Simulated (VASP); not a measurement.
Wanted: the native input for a VASP 6.6.1 run.

```yaml
Task: single point
Functional: PBE
Potentials_or_basis: VASP PAW PBE potentials, release 64 (Ni, O)
Cutoff: 520 eV
k_mesh: 14 × 14 × 14
Occupations: gaussian, width 0.1 eV
Spin: collinear spin, ferromagnetic start
Starting_moments: "[1.03, 1.03, 1.03, 0.35] μB"
Dipole_correction: no
Further_INCAR_settings: ALGO = Normal; EDIFF = 1e-07; NBANDS = 30
```

The structure of Ni3O lies in POSCAR:

```
Ni3O
1.0
    3.4840909002      0.0000000000      0.0000000000
    0.0000000000      3.4840909002      0.0000000000
    0.0000000000      0.0000000000      3.4840909002
Ni O
3 1
Direct
    0.0000000000      0.5000000000      0.5000000000
    0.5000000000      0.0000000000      0.5000000000
    0.5000000000      0.5000000000      0.0000000000
    0.0000000000      0.0000000000      0.0000000000
```

These files were run (other wordings do the same):

INCAR

```
  ALGO = Normal
  EDIFF = 1E-7
  ENCUT = 520
  GGA = PE
  ISIF = 2
  ISMEAR = 0
  ISPIN = 2
  LASPH = True
  LCHARG = False
  LMAXMIX = 4
  LORBIT = 11
  LREAL = False
  LWAVE = False
  MAGMOM = 1.03 1.03 1.03 0.35
  NBANDS = 30
  NELM = 150
  PREC = Accurate
  SIGMA = 0.1
```

KPOINTS

```
k-points
0
Gamma
  14 14 14
```

Potentials or basis: VASP PAW PBE potentials, release 64 (Ni, O).

Launch:

```console
$ cat potpaw_PBE.64/Ni/POTCAR potpaw_PBE.64/O/POTCAR > POTCAR
$ mpirun -np 1 vasp_std > vasp.out
```

Results of the run:

* Pressure: -0.3 GPa
* Net moment: 3.02 μB per cell
* Site moments: Ni +0.91; O +0.30 μB
* Valence electrons inside the program's atomic spheres: Ni 9.16; O 4.76

It took 4.4 min on 1 thread of Intel Xeon 8481C, on a shared host, peak memory 0.33 GiB.
